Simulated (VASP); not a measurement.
# Be2C in VASP: notebook

Be2C is run at these levels: PBE, r2SCAN, HSE06; tasks: single point.

All numbers are computed with VASP 6.6.1; they aren't measurements. Logs are shortened: lines on timing, memory, paths and dates and some standing lists are left out, and cuts for length are marked.

### Step 1. The cell of the first run

Symmetry: Fm-3m, No. 225, cubic system. The conventional cell has a = 4.307 Å, b = 4.307 Å, c = 4.307 Å, α = 90.00°, β = 90.00°, γ = 90.00°. Within 2.5 Å of C (site symmetry m-3m) lie 8 Be at 1.86 Å. Be (site symmetry -43m) has 4 C at 1.86 Å and 6 Be at 2.15 Å within 2.5 Å.

### Step 2. Single point, PBE (strain -0.3%)

Contents of INCAR:

```
SYSTEM = Be2C
  ALGO = Normal
  EDIFF = 1E-6
  ENCUT = 600
  GGA = PE
  GGA_COMPAT = .False.
  ISIF = 2
  ISMEAR = -1
  LASPH = .True.
  LCHARG = .True.
  LELF = .True.
  LREAL = .False.
  LVHAR = .True.
  LWAVE = .False.
  NBANDS = 11
  NELM = 120
  PREC = Accurate
  SIGMA = 0.02
```

Contents of KPOINTS:

```
k-points
0
Gamma
  10 10 10
  0 0 0
```

Contents of POSCAR:

```
Be2C
1.0
    0.0000000000      2.1533560359      2.1533560359
    2.1533560359      0.0000000000      2.1533560359
    2.1533560359      2.1533560359      0.0000000000
C Be
1 2
Direct
    0.0000000000      0.0000000000      0.0000000000
    0.2500000000      0.2500000000      0.2500000000
    0.7500000000      0.7500000000      0.7500000000
```

Potentials or basis: VASP PAW PBE potentials, release 64 (C, Be).

The run is started by

```
$ cat potpaw_PBE.64/C/POTCAR potpaw_PBE.64/Be/POTCAR > POTCAR
$ mpirun -np 1 vasp_std > vasp.out
```

OUTCAR:

```text
SYSTEM = Be2C
   EDIFF = 1E-6
   ENCUT = 600
   GGA = PE
   ISIF = 2
   ISMEAR = -1
   LASPH = .True.
   LREAL = .False.
   NELM = 120
   PREC = Accurate

 ion  position               nearest neighbor table
   1  0.000  0.000  0.000-   3 1.86   3 1.86   3 1.86   2 1.86   3 1.86   2 1.86   2 1.86   2 1.86

   2  0.250  0.250  0.250-   1 1.86   1 1.86   1 1.86   1 1.86   3 2.15   3 2.15   3 2.15   3 2.15
                             3 2.15   3 2.15
   3  0.750  0.750  0.750-   1 1.86   1 1.86   1 1.86   1 1.86   2 2.15   2 2.15   2 2.15   2 2.15
                             2 2.15   2 2.15

  LATTYP: Found a face centered cubic cell.
 ALAT       =     4.3067120718

  Lattice vectors:

 A1 = (   0.0000000000,   2.1533560359,   2.1533560359)
 A2 = (   2.1533560359,   0.0000000000,   2.1533560359)
 A3 = (   2.1533560359,   2.1533560359,   0.0000000000)

Analysis of symmetry for initial positions (statically):
=====================================================================
 Subroutine PRICEL returns:
 Original cell was already a primitive cell.

 Routine SETGRP: Setting up the symmetry group for a
 face centered cubic supercell.

 Subroutine GETGRP returns: Found 48 space group operations
 (whereof 48 operations were pure point group operations)
 out of a pool of 48 trial point group operations.

The static configuration has the point symmetry O_h .

Analysis of symmetry for dynamics (positions and initial velocities):
=====================================================================
 Subroutine PRICEL returns:
 Original cell was already a primitive cell.

 Routine SETGRP: Setting up the symmetry group for a
 face centered cubic supercell.

 Subroutine GETGRP returns: Found 48 space group operations
 (whereof 48 operations were pure point group operations)
 out of a pool of 48 trial point group operations.

The dynamic configuration has the point symmetry O_h .

 Subroutine INISYM returns: Found 48 space group operations
 (whereof 48 operations are pure point group operations),
 and found     1 'primitive' translations

----------------------------------------------------------------------------------------

                                     Primitive cell

  volume of cell :      19.9700

  direct lattice vectors                    reciprocal lattice vectors
     0.000000000  2.153356036  2.153356036    -0.232195694  0.232195694  0.232195694
     2.153356036  0.000000000  2.153356036     0.232195694 -0.232195694  0.232195694
     2.153356036  2.153356036  0.000000000     0.232195694  0.232195694 -0.232195694

  length of vectors
     3.045305311  3.045305311  3.045305311     0.402174740  0.402174740  0.402174740

  position of ions in fractional coordinates (direct lattice)
     0.000000000  0.000000000  0.000000000
     0.250000000  0.250000000  0.250000000
     0.750000000  0.750000000  0.750000000

  ion indices of the primitive-cell ions
   primitive index   ion index
                 1           1
                 2           2
                 3           3

----------------------------------------------------------------------------------------

 KPOINTS: k-points

Automatic generation of k-mesh.
 Grid dimensions read from file:
 generate k-points for:   10   10   10

 Generating k-lattice:

  Cartesian coordinates                     Fractional coordinates (reciprocal lattice)
    -0.023219569  0.023219569  0.023219569     0.100000000  0.000000000  0.000000000
     0.023219569 -0.023219569  0.023219569     0.000000000  0.100000000  0.000000000
     0.023219569  0.023219569 -0.023219569     0.000000000  0.000000000  0.100000000

  Length of vectors
     0.040217474  0.040217474  0.040217474

  Shift w.r.t. Gamma in fractional coordinates (k-lattice)
     0.000000000  0.000000000  0.000000000

 Subroutine IBZKPT returns following result:
 ===========================================

 Found     47 irreducible k-points:

 Following reciprocal coordinates:
            Coordinates               Weight
  0.000000  0.000000  0.000000      1.000000
  0.100000  0.000000  0.000000      8.000000
  0.200000  0.000000  0.000000      8.000000
  0.300000  0.000000  0.000000      8.000000
  0.400000  0.000000  0.000000      8.000000
  0.500000  0.000000  0.000000      4.000000
[... 16 lines left out ...]
  0.300000  0.300000  0.000000      6.000000
  0.400000  0.300000  0.000000     24.000000
 [... further k-points ...]
   k-points           NKPTS =     47   k-points in BZ     NKDIM =     47   number of bands    NBANDS=     11
   number of dos      NEDOS =    301   number of ions     NIONS =      3
   total plane-waves  NPLWV =  13824
   dimension x,y,z NGX =    24 NGY =   24 NGZ =   24
   dimension x,y,z NGXF=    48 NGYF=   48 NGZF=   48
   ions per type =               1   2
   NGX,Y,Z   is equivalent  to a cutoff of  13.10, 13.10, 13.10 a.u.
   NGXF,Y,Z  is equivalent  to a cutoff of  26.20, 26.20, 26.20 a.u.
 SYSTEM =  Be2C
   PREC   = accura    normal or accurate (medium, high low for compatibility)
   ISTART =      0    job   : 0-new  1-cont  2-samecut
   ICHARG =      2    charge: 1-file 2-atom 10-const
   ISPIN  =      1    spin polarized calculation?
   LNONCOLLINEAR =      F non collinear calculations
   LSORBIT =      F    spin-orbit coupling
   LASPH  =      T    aspherical Exc in radial PAW
   ENCUT  =  600.0 eV  44.10 Ry    6.64 a.u.   6.08  6.08  6.08*2*pi/ulx,y,z
   NELM   =    120;   NELMIN=  2; NELMDL= -5     # of ELM steps
   EDIFF  = 0.1E-05   stopping-criterion for ELM
   LREAL  =      F    real-space projection
   EDIFFG = 0.1E-04   stopping-criterion for IOM
   NSW    =      0    number of steps for IOM
   IBRION =     -1    ionic relax: 0-MD 1-quasi-New 2-CG
   NFREE  =      0    steps in history (QN), initial steepest desc. (CG)
   ISIF   =      2    stress and relaxation
   ISYM   =      2    0-nonsym 1-usesym 2-fastsym
   POTIM  = 0.5000    time-step for ionic-motion
   TEBEG  =    0.0;   TEEND  =   0.0 temperature during run
   PSTRESS=    0.0 pullay stress
   NELECT =       8.0000    total number of electrons
   NUPDOWN=      -1.0000    fix difference up-down
   EMIN   =  10.00;   EMAX   =-10.00  energy-range for DOS
   EFERMI =   0.00;   METHOD = LEGACY
   ISMEAR =    -1;   SIGMA  =   0.02  broadening in eV -4-tet -1-fermi 0-gaus
   EFERMI_NEDOS =   21; number of points for ismear=-14 and -15
   IALGO  =     38    algorithm
   IMIX   =      4    mixing-type and parameters
     AMIX     =   0.40;   BMIX     =  1.00
     AMIX_MAG =   1.60;   BMIX_MAG =  1.00
  volume/ion in A,a.u.               =       6.66        44.92
  Fermi-wavevector in a.u.,A,eV,Ry     =   1.206829  2.280576 19.816010  1.456436
  Thomas-Fermi vector in A             =   2.342484
   LORBIT       =      0    0 simple, 1 ext, 2 COOP (PROOUT), +10 PAW based schemes
   GGA     = PE    functional components
   LHFCALC =     F    Hartree Fock is set to
   AEXX    =    0.0000 exact exchange contribution
   IVDW    =     0    specifies the selected vdW correction
   LEPSILON=     F    determine dielectric tensor
   LRPA    =     F    only Hartree local field effects (RPA)
 non-spin polarized calculation
  energy-cutoff  :      600.00
  volume of cell :       19.97
 maximum number of plane-waves:       678
   NGX = 13   NGY = 13   NGZ = 13

 number of electron       8.0000000 magnetization

 Free energy of the ion-electron system (eV)
  ---------------------------------------------------
  ext. energy  EPLUGINS =         0.00000000
  ---------------------------------------------------
  free energy    TOTEN  =       -17.45322657 eV

  energy without entropy =      -17.45322657  energy(sigma->0) =      -17.45322657

 E-fermi :   8.3053     XC(G=0): -11.4997

 val. band max:        7.8813559854   @ k =   0.0000   0.0000   0.0000
 cond. band min:       9.0457172901   @ k =   0.5000   0.5000   0.0000
 fundamental gap:      1.1643613047
 Fermi energy:         8.3052537134

 k-point     1 :       0.0000    0.0000    0.0000
  band No.  band energies     occupation
      1      -7.2731      2.00000
      2       7.8814      2.00000
      3       7.8814      2.00000
      4       7.8814      2.00000
      5      12.0390      0.00000
      6      12.0390      0.00000
      7      12.0390      0.00000
      8      14.8055      0.00000
      9      21.1728      0.00000
     10      21.1728      0.00000
     11      21.1728      0.00000

 k-point     2 :       0.1000    0.0000    0.0000
  band No.  band energies     occupation
      1      -7.1121      2.00000
      2       6.5438      2.00000
      3       7.5721      2.00000
      4       7.5721      2.00000
      5      12.4895      0.00000
      6      12.4895      0.00000
      7      12.8906      0.00000
      8      15.1733      0.00000
      9      20.1027      0.00000
     10      20.1027      0.00000
     11      21.5722      0.00000

 k-point     3 :       0.2000    0.0000    0.0000
  band No.  band energies     occupation
      1      -6.6351      2.00000
      2       4.1896      2.00000
      3       6.9785      2.00000
      4       6.9785      2.00000
      5      13.2397      0.00000
      6      13.2397      0.00000
      7      13.8414      0.00000
      8      16.1268      0.00000
      9      19.1757      0.00000
     10      19.1757      0.00000
     11      22.6762      0.00000
[... 267 lines left out ...]
 k-point    23 :       0.3000    0.3000    0.0000
  band No.  band energies     occupation
      1      -5.4398      2.00000
      2       3.7615      2.00000
      3       4.1505      2.00000
      4       4.1505      2.00000
      5      10.9614      0.00000
      6      13.1076      0.00000
      7      17.5754      0.00000
      8      17.5754      0.00000
      9      21.0400      0.00000
     10      25.4561      0.00000
     11      25.4561      0.00000

 k-point    24 :       0.4000    0.3000    0.0000
  band No.  band energies     occupation
      1      -4.7691      2.00000
      2       2.3479      2.00000
      3       3.6618      2.00000
      4       3.8065      2.00000
      5      10.6283      0.00000
      6      13.7305      0.00000
      7      18.2701      0.00000
      8      18.4359      0.00000
      9      21.9739      0.00000
     10      24.9950      0.00000
     11      25.7316      0.00000

 [... further k-points ...]
[... 5 lines left out ...]
  --------------------------------------------------------------------------------------
  -------------------------------------------------------------------------------------
  Total        0.4232286      0.4232286      0.4232286     -0.0000000      0.0000000      0.0000000
  in kB       33.9553355     33.9553355     33.9553355     -0.0000000      0.0000000      0.0000000
  external PRESSURE =      33.9553355 kB  Pullay stress =       0.0000000 kB

 VOLUME and BASIS-vectors are now :
 -----------------------------------------------------------------------------
  energy-cutoff  :      600.00
  volume of cell :       19.97
      direct lattice vectors                 reciprocal lattice vectors
     0.000000000  2.153356036  2.153356036    -0.232195694  0.232195694  0.232195694
     2.153356036  0.000000000  2.153356036     0.232195694 -0.232195694  0.232195694
     2.153356036  2.153356036  0.000000000     0.232195694  0.232195694 -0.232195694

 POSITION                                       TOTAL-FORCE (eV/Angst)
 -----------------------------------------------------------------------------------
      0.00000      0.00000      0.00000        -0.000000      0.000000      0.000000
      1.07668      1.07668      1.07668        -0.000000      0.000000     -0.000000
      3.23003      3.23003      3.23003         0.000000     -0.000000     -0.000000
 -----------------------------------------------------------------------------------
    total drift:                               -0.000000     -0.000000      0.000000

  FREE ENERGIE OF THE ION-ELECTRON SYSTEM (eV)
  ---------------------------------------------------
  free  energy   TOTEN  =       -17.4532265728 eV

  energy  without entropy=      -17.4532265728  energy(sigma->0) =      -17.45322657
```

It took 3.8 s on 1 thread of Intel Xeon 6975P-C (Granite Rapids), shared host; peak memory 0.13 GiB.

What came out:

* Free energy: -17.4532 eV
* Pressure: 3.4 GPa
* Band gap on the k mesh: 1.16 eV (least direct gap 4.16 eV)

Levels at points of the mesh, in eV from the valence-band top:
```csv
k point,band 2,band 3,band 4,band 5,band 6,band 7
"(0.00, 0.00, 0.00)",0.00,0.00,0.00,4.16,4.16,4.16
"(0.50, 0.00, 0.00)",-8.82,-1.85,-1.85,5.04,5.04,7.18
"(0.50, 0.50, 0.00)",-6.83,-4.79,-4.79,1.16,5.83,13.42
```

Caveat: the cell differs from its parent crystal (strain -0.3%); the cell stands under pressure.

### Step 3. Single point, PBE (epitaxial xy strain +1.9%)

Contents of INCAR:

```
PREC = Accurate
ENCUT = 600
EDIFF = 1E-6
ISMEAR = -1
SIGMA = 0.02
LREAL = False
LASPH = True
NELM = 120
ALGO = Normal
ISIF = 2
LWAVE = False
LCHARG = False
GGA = PE
NBANDS = 11
GGA_COMPAT = False
```

Contents of KPOINTS:

```
regular mesh
0
Gamma
  10 10 10
```

Contents of POSCAR:

```
Be2C
1.0
    0.0000000000      2.2019669628      2.1595749849
    2.2019669628      0.0000000000      2.1595749849
    2.2019669628      2.2019669628      0.0000000000
C Be
1 2
Direct
    0.0000000000      0.0000000000      0.0000000000
    0.2500000000      0.2500000000      0.2500000000
    0.7500000000      0.7500000000      0.7500000000
```

Potentials or basis: VASP PAW PBE potentials, release 64 (C, Be).

The run is started by

```
$ cat potpaw_PBE.64/C/POTCAR potpaw_PBE.64/Be/POTCAR > POTCAR
$ mpirun -np 1 vasp_std > vasp.out
```

Wall time 12 s (1 thread of Intel Xeon 6975P-C (Granite Rapids), shared host); peak memory 0.16 GiB.

Results (log left out):

- Free energy: -17.4366 eV
- Pressure: -5.9 GPa
- Band gap on the k mesh: 0.87 eV (least direct gap 3.78 eV)

Stress tensor (GPa, compression positive):
```
-9.34  0.00  0.00
 0.00 -9.34  0.00
 0.00  0.00  0.91
```

Levels at points of the mesh, in eV from the valence-band top:
| k point | band 1 | band 2 | band 3 | band 4 | band 5 | band 6 | band 7 | band 8 |
| --- | --- | --- | --- | --- | --- | --- | --- | --- |
| (0.00, 0.00, 0.00) | -14.91 | -0.16 | -0.16 | 0.00 | 3.78 | 4.06 | 4.06 | 6.30 |
| (0.50, 0.00, 0.00) | -12.12 | -8.63 | -2.00 | -1.77 | 4.73 | 4.90 | 6.62 | 9.52 |
| (0.50, 0.50, 0.00) | -11.29 | -6.60 | -4.83 | -4.83 | 0.87 | 5.17 | 12.84 | 12.84 |
| (0.50, 0.00, 0.50) | -11.42 | -6.84 | -4.69 | -4.59 | 1.13 | 5.53 | 12.47 | 13.10 |

Caveat: the cell differs from its parent crystal (epitaxial xy strain +1.9%); the cell stands under tension. A k mesh can miss the band edges.

### Step 4. Single point, r2SCAN (strain -0.3%)

Contents of POSCAR:

```
Be2C
1.0
    0.0000000000      2.1533560359      2.1533560359
    2.1533560359      0.0000000000      2.1533560359
    2.1533560359      2.1533560359      0.0000000000
C Be
1 2
Direct
    0.0000000000      0.0000000000      0.0000000000
    0.2500000000      0.2500000000      0.2500000000
    0.7500000000      0.7500000000      0.7500000000
```

Contents of INCAR.step1:

```
SYSTEM = Be2C
  PREC = Accurate
  ENCUT = 660
  ISMEAR = 0
  SIGMA = 0.01
  LREAL = .FALSE.
  LASPH = .TRUE.
  NELM = 120
  NBANDS = 11
  GGA = PE
  ALGO = Normal
  EDIFF = 1E-5
  LWAVE = .TRUE.
  LCHARG = .FALSE.
  GGA_COMPAT = .FALSE.
```

Contents of INCAR.step2:

```
SYSTEM = Be2C
  PREC = Accurate
  ENCUT = 660
  EDIFF = 1E-6
  ISMEAR = 0
  SIGMA = 0.01
  LREAL = .FALSE.
  LASPH = .TRUE.
  NELM = 120
  ALGO = Normal
  ISIF = 2
  LWAVE = .FALSE.
  LCHARG = .TRUE.
  METAGGA = R2SCAN
  LMIXTAU = .TRUE.
  LELF = .TRUE.
  LVHAR = .TRUE.
  NBANDS = 11
  ISTART = 1
  GGA_COMPAT = .FALSE.
```

Contents of KPOINTS:

```
regular mesh
0
G
  10 10 10
  0 0 0
```

The run is started by

```
$ cat potpaw_PBE.64/C/POTCAR potpaw_PBE.64/Be/POTCAR > POTCAR
$ cp INCAR.step1 INCAR
$ mpirun -np 1 vasp_std > vasp.out
$ cp INCAR.step2 INCAR
$ mpirun -np 1 vasp_std > vasp.out
```

Wall time 43 s (1 thread of Intel Xeon Platinum 8559C (Emerald Rapids), shared host); peak memory 0.16 GiB.

Results (log left out):

```
Free energy            : -19.4733 eV
Pressure               : 2.9 GPa
Band gap on the k mesh : 1.53 eV (least direct gap 4.65 eV)
```

Levels at points of the mesh, in eV from the valence-band top:
| k point | band 1 | band 2 | band 3 | band 4 | band 5 | band 6 | band 7 | band 8 |
| --- | --- | --- | --- | --- | --- | --- | --- | --- |
| (0.00, 0.00, 0.00) | -16.05 | 0.00 | 0.00 | 0.00 | 4.65 | 4.65 | 4.65 | 7.58 |
| (0.50, 0.00, 0.00) | -13.06 | -9.17 | -1.93 | -1.93 | 5.56 | 5.56 | 7.73 | 10.90 |
| (0.50, 0.50, 0.00) | -12.24 | -7.19 | -4.97 | -4.97 | 1.53 | 6.28 | 14.57 | 14.57 |

Caveat: the cell differs from its parent crystal (strain -0.3%); the PAW data sets were made with another functional, which shifts forces and pressure a little. A k mesh can miss the band edges.

### Step 5. Single point, HSE06 (strain -0.3%)

POSCAR is that of step 4.

Contents of INCAR.step1:

```
SYSTEM = Be2C
PREC = Accurate ; ENCUT = 520
EDIFF = 1E-5 ; ISMEAR = 0
SIGMA = 0.01 ; LREAL = .FALSE.
LASPH = .TRUE. ; NELM = 120
ALGO = Normal ; ISIF = 2
LWAVE = .TRUE. ; LCHARG = .FALSE.
NBANDS = 11 ; GGA = PE
GGA_COMPAT = .FALSE.
```

Contents of INCAR.step2:

```
SYSTEM = Be2C
PREC = Accurate ; ENCUT = 520
EDIFF = 1E-6 ; ISMEAR = 0
SIGMA = 0.01 ; LREAL = .FALSE.
LASPH = .TRUE. ; NELM = 120
ALGO = Normal ; ISIF = 2
LWAVE = .FALSE. ; LCHARG = .FALSE.
GGA = PE ; LHFCALC = .TRUE.
HFSCREEN = 0.2079 ; PRECFOCK = Normal
NBANDS = 11 ; ISTART = 1
GGA_COMPAT = .FALSE.
```

Contents of KPOINTS:

```
regular mesh
0
G
  8 8 8
  0 0 0
```

The run is started by

```
$ cat potpaw_PBE.64/C/POTCAR potpaw_PBE.64/Be/POTCAR > POTCAR
$ cp INCAR.step1 INCAR
$ mpirun -np 1 vasp_std > vasp.out
$ cp INCAR.step2 INCAR
$ mpirun -np 1 vasp_std > vasp.out
```

Run time: 18 min. Hardware: 1 thread of Intel Xeon Platinum 8559C (Emerald Rapids), shared host; peak memory 0.25 GiB.

Results (log left out):

* Free energy: -19.0803 eV
* Pressure: 0.2 GPa
* Band gap on the k mesh: 1.91 eV (least direct gap 5.15 eV)

Levels at points of the mesh, in eV from the valence-band top:
| k point | band 1 | band 2 | band 3 | band 4 | band 5 | band 6 | band 7 | band 8 | band 9 |
| --- | --- | --- | --- | --- | --- | --- | --- | --- | --- |
| (0.00, 0.00, 0.00) | -16.83 | 0.00 | 0.00 | 0.00 | 5.15 | 5.15 | 5.15 | 8.18 | 14.77 |
| (0.50, 0.00, 0.00) | -13.64 | -9.74 | -2.04 | -2.04 | 6.05 | 6.05 | 8.40 | 11.31 | 16.43 |
| (0.50, 0.50, 0.00) | -12.79 | -7.62 | -5.26 | -5.26 | 1.91 | 6.86 | 15.23 | 15.23 | 17.52 |

Caveat: the cell differs from its parent crystal (strain -0.3%); the PAW data sets were made with another functional, which shifts forces and pressure a little. A k mesh can miss the band edges.

### Step 6. Overview

```tsv
level	cell	k mesh	cutoff (eV)	smearing	grid for exact exchange (PRECFOCK)	share of exact exchange	screening parameter	gap on the mesh (eV)	pressure (GPa)
PBE	a = 3.045 Å, angles 60.0°, 3 atoms	10 × 10 × 10	600	fermi-dirac 0.02 eV	-	-	-	1.16	3.4
PBE	a = 3.084, b = 3.084, c = 3.114 Å, angles 59.7, 59.7, 60.6°, 3 atoms	10 × 10 × 10	600	fermi-dirac 0.02 eV	-	-	-	0.87	-5.9
r2SCAN	a = 3.045 Å, angles 60.0°, 3 atoms	10 × 10 × 10	660	gaussian 0.01 eV	-	-	-	1.53	2.9
HSE06	a = 3.045 Å, angles 60.0°, 3 atoms	8 × 8 × 8	520	gaussian 0.01 eV	Normal	0.25	0.2079 1/Å	1.91	0.2
```

Alike in all rows: task single point; potentials or basis VASP PAW PBE potentials, release 64 (C, Be); no spin polarisation.

Caveats: the PAW data sets were made with another functional, which shifts forces and pressure a little (at least some runs); the cell stands under pressure (at least some runs); the cell stands under tension (at least some runs).

Absolute energies hang on the potentials; compare differences alone.
